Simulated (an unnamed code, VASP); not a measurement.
## Two plane-wave programs on Ir

Contents of INCAR:

```
PREC = Accurate
ENCUT = 520
EDIFF = 1E-7
ISMEAR = 1
SIGMA = 0.05
LREAL = Auto
LASPH = T
NELM = 60
ALGO = Fast
ISIF = 2
LWAVE = F
LCHARG = F
GGA = PE
NBANDS = 86
```

The input KPOINTS:

```
Automatic mesh
0
Gamma
  1 1 14
```

Contents of POSCAR:

```
Ir
1.0
   14.8000000000      0.0000000000      0.0000000000
    0.0000000000     17.0000000000      0.0000000000
    0.0000000000      0.0000000000      3.8360522247
Ir
16
Direct
    0.3115686725      0.5000000000      0.0000000000
    0.5629002766      0.2833349645      0.0000000000
    0.5614067806      0.5000000000      0.0000000000
    0.5629002766      0.7166650355      0.0000000000
    0.3109549167      0.3950009221      0.5000000000
    0.3109549167      0.6049990779      0.5000000000
    0.5717759300      0.3818386707      0.5000000000
    0.5717759300      0.6181613293      0.5000000000
    0.4370997234      0.2833349645      0.5000000000
    0.4385932194      0.5000000000      0.5000000000
    0.4370997234      0.7166650355      0.5000000000
    0.6884313275      0.5000000000      0.5000000000
    0.4282240700      0.3818386707      0.0000000000
    0.4282240700      0.6181613293      0.0000000000
    0.6890450833      0.3950009221      0.0000000000
    0.6890450833      0.6049990779      0.0000000000
```

Input for the unnamed code:

```yaml
crystal:
  lattice:
    - [14.8, 0.0, 0.0]
    - [0.0, 17.0, 0.0]
    - [0.0, 0.0, 3.8360522247]
  atoms:
    - { symbol: Ir, position: [0.3115686725, 0.5, 0.0] }
    - { symbol: Ir, position: [0.5629002766, 0.2833349645, 0.0] }
    - { symbol: Ir, position: [0.5614067806, 0.5, 0.0] }
    - { symbol: Ir, position: [0.5629002766, 0.7166650355, 0.0] }
    - { symbol: Ir, position: [0.3109549167, 0.3950009221, 0.5] }
    - { symbol: Ir, position: [0.3109549167, 0.6049990779, 0.5] }
    - { symbol: Ir, position: [0.57177593, 0.3818386707, 0.5] }
    - { symbol: Ir, position: [0.57177593, 0.6181613293, 0.5] }
    - { symbol: Ir, position: [0.4370997234, 0.2833349645, 0.5] }
    - { symbol: Ir, position: [0.4385932194, 0.5, 0.5] }
    - { symbol: Ir, position: [0.4370997234, 0.7166650355, 0.5] }
    - { symbol: Ir, position: [0.6884313275, 0.5, 0.5] }
    - { symbol: Ir, position: [0.42822407, 0.3818386707, 0.0] }
    - { symbol: Ir, position: [0.42822407, 0.6181613293, 0.0] }
    - { symbol: Ir, position: [0.6890450833, 0.3950009221, 0.0] }
    - { symbol: Ir, position: [0.6890450833, 0.6049990779, 0.0] }
basis:
  ecutwfc: "450 eV"
kpoints:
  mp_grid: { grid: [1, 1, 14] }
hamiltonian:
  xc: pbe
scf:
  occupations: { method: methfessel_paxton, width: 0.05 }
output:
  forces: true
  eigenvalues: true
  stress: true
```

Alike in both runs: task single point; functional PBE; k mesh 1 × 1 × 14; occupations methfessel-paxton of order 1, width 0.05 eV; no spin polarisation.

|  | VASP | unnamed code |
| --- | --- | --- |
| version | VASP 6.6.1 | unnamed code |
| potentials or method | VASP PAW PBE potentials, release 64 (Ir) | scalar-relativistic, plane waves, PAW |
| plane-wave cutoff (eV) | 520 | 450 |
| valence electrons in the cell | 144 | 272 |

VASP gave:

| Property | Result |
| --- | --- |
| gap on the k mesh at the Fermi level (eV) | none |
| rms of the force components (eV/Å) | 0.028 |

**Question.** Estimate the unnamed code's values.

**Answer.** gap on the k mesh at the Fermi level (eV): none; rms of the force components (eV/Å): 0.006.

Atom by atom the forces differ by 0.029 eV/Å (rms over components). A gap of «none» marks a metal or a gap that the smearing closes. VASP's potentials hold 144 valence electrons a cell and the unnamed code's 272, so a difference there can come from the potentials and not from the codes.

Spin-orbit coupling is off throughout.

How long it took:

- unnamed code: 39 s of wall time on 4 threads of an Arm Neoverse V2, started by `dft run input.yaml --threads 4 --pin off --max-ram 11264MiB --backend cpu --events-out ev --progress --plain --runs-dir out`.

Each run was timed once on a host shared with other jobs, which can slow it. A time includes anything else that the run computed. The unnamed code was a development build.
